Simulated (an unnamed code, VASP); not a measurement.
# P: VASP beside the unnamed code

The input INCAR:

```
SYSTEM = P
  ALGO = Normal
  DIPOL = 0.5 0.5 0.341
  EDIFF = 1E-7
  ENCUT = 520
  GGA = PE
  IDIPOL = 3
  ISIF = 2
  ISMEAR = -1
  LASPH = .True.
  LCHARG = .False.
  LDIPOL = .True.
  LREAL = .False.
  LWAVE = .False.
  NBANDS = 18
  NELM = 80
  PREC = Accurate
  SIGMA = 0.02
```

The input KPOINTS:

```
k-points
0
Gamma
  6 8 1
  0 0 0
```

POSCAR

```
P
1.0
    4.6275012813      0.0000000000      0.0000000000
    0.0000000000      3.2260302006      0.0000000000
    0.0000000000      0.0000000000     27.8195791164
P
4
Direct
    0.0902170617      0.0000000000      0.3790376728
    0.4097829383      0.5000000000      0.3790376728
    0.5902170617      0.5000000000      0.3039345577
    0.9097829383      0.0000000000      0.3039345577
```

Input for the unnamed code:

```yaml
crystal:
  lattice:
    - [4.6275012813, 0.0, 0.0]
    - [0.0, 3.2260302006, 0.0]
    - [0.0, 0.0, 27.8195791164]
  atoms:
    - { symbol: P, position: [0.0902170617, 0.0, 0.3790376728] }
    - { symbol: P, position: [0.4097829383, 0.5, 0.3790376728] }
    - { symbol: P, position: [0.5902170617, 0.5, 0.3039345577] }
    - { symbol: P, position: [0.9097829383, 0.0, 0.3039345577] }
  periodic: [true, true, false]
kpoints:
  mp_grid: { grid: [6, 8, 1] }
  band_path:
    path:
      - [0.0, 0.0, 0.0]
      - [0.5, 0.0, 0.0]
      - [0.5, 0.5, 0.0]
      - [0.0, 0.5, 0.0]
      - [0.0, -0.067708, 0.0]
    npoints: 1
hamiltonian:
  xc: pbe
scf:
  occupations: { method: fermi_dirac, width: 0.02 }
  n_extra_bands: 5
output:
  forces: true
  stress: true
  eigenvalues: true
```

Change from the starting cell: uniaxial_y strain -2.0%.

Alike in both runs: task single point; functional PBE; k mesh 6 × 8 × 1; occupations fermi-dirac, width 0.02 eV; no spin polarisation.

|  | VASP | unnamed code |
| --- | --- | --- |
| version | VASP 6.6.1 | unnamed code |
| potentials or method | VASP PAW PBE potentials, release 64 (P) | plane waves, PAW |
| plane-wave cutoff (eV) | 520 | 420 |
| valence electrons in the cell | 20 | 20 |

|  | VASP | unnamed code | unnamed code less VASP |
| --- | --- | --- | --- |
| gap on the k mesh at the Fermi level (eV) | 0.82 | 0.81 | -0.017 |
| rms of the force components (eV/Å) | 0.130 | 0.160 | +0.0297 |

Atom by atom the forces differ by 0.031 eV/Å (rms over components).

Cost of the runs:

- unnamed code: 4.2 s of wall time on 2 threads of an AMD EPYC 7R13 (Zen 3), started by `dft run input.yaml --threads 2 --pin off --max-ram 20275MiB --backend cpu --events-out ev --progress --plain --runs-dir out`.

Each run was timed once on a host shared with other jobs, which can slow it. A run may also have computed things that aren't shown. The unnamed code was a development build.
